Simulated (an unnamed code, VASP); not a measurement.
**BeS: VASP beside the unnamed code**

The input INCAR:

```
PREC = Accurate
ENCUT = 520
EDIFF = 1E-7
ISMEAR = -1
SIGMA = 0.02
LREAL = False
LASPH = True
NELM = 100
ALGO = Normal
ISIF = 2
LWAVE = False
LCHARG = False
GGA = PE
NBANDS = 11
```

File KPOINTS:

```
regular mesh
0
Gamma
  10 10 10
```

File POSCAR:

```
BeS
1.0
   -0.0875525199      2.4441259597      2.4441259597
    2.4441259597     -0.0875525199      2.4441259597
    2.4441259597      2.4441259597     -0.0875525199
Be S
1 1
Direct
   -0.0014477781     -0.0014477781     -0.0014477781
    0.2514477781      0.2514477781      0.2514477781
```

Input for the unnamed code:

```yaml
crystal:
  lattice:
    - [-0.0875525199, 2.4441259597, 2.4441259597]
    - [2.4441259597, -0.0875525199, 2.4441259597]
    - [2.4441259597, 2.4441259597, -0.0875525199]
  atoms:
    - { symbol: Be, position: [-0.0014477781, -0.0014477781, -0.0014477781] }
    - { symbol: S, position: [0.2514477781, 0.2514477781, 0.2514477781] }
kpoints:
  mp_grid: { grid: [10, 10, 10] }
  band_path:
    path:
      - [0.0, 0.0, 0.0]
      - [-0.5, -0.5, 0.0]
      - [-0.375, -0.375, 0.25]
      - [-0.375, 0.0, 0.375]
      - [0.0, 0.0, 0.5]
      - [-0.5, -0.25, 0.25]
      - [-0.0375, 0.0, 0.0375]
      - [0.0, 0.5, 0.5]
    npoints: 1
hamiltonian:
  xc: pbe
scf:
  occupations: { method: fermi_dirac, width: 0.02 }
  n_extra_bands: 4
output:
  forces: true
  stress: true
  eigenvalues: true
  write_density: true
  write_potential: true
  elf: true
  volumetric_format: npy
```

Change from the starting cell: epitaxial_111 strain +4.0%.

Alike in both runs: task single point; functional PBE; k mesh 10 × 10 × 10; occupations fermi-dirac, width 0.02 eV; no spin polarisation.

|  | VASP | unnamed code |
| --- | --- | --- |
| version | VASP 6.6.1 | unnamed code |
| potentials or method | VASP PAW PBE potentials, release 64 (Be, S) | plane waves, PAW |
| plane-wave cutoff (eV) | 520 | 420 |
| valence electrons in the cell | 8 | 8 |

|  | VASP | unnamed code | unnamed code less VASP |
| --- | --- | --- | --- |
| gap on the k mesh at the Fermi level (eV) | 3.05 | 3.05 | -0.001 |
| pressure (GPa) | -4.8 | -4.8 | -0.01 |
| traceless stress, the component that is largest in VASP (GPa) | 2.59 | 2.59 | 0.000 |
| rms of the force components (eV/Å) | 0.009 | 0.008 | -0.0011 |

Atom by atom the forces differ by 0.001 eV/Å (rms over components).

How long it took:

|  | VASP | unnamed code |
| --- | --- | --- |
| wall time | not given | 1.4 s |
| run on | 1 core | 2 threads |
| processor | Intel Xeon 6975P-C | AMD EPYC 7R13 (Zen 3) |
| launch command | `mpirun -np 1 vasp_std > vasp.out` | `dft run input.yaml --threads 2 --pin off --max-ram 29491MiB --backend cpu --events-out ev --progress --plain --runs-dir out` |

Each time is that of a single run on a host shared with other jobs, which can slow it. A time includes anything else that the run computed. The unnamed code was a development build. These times show the scale of the cost.
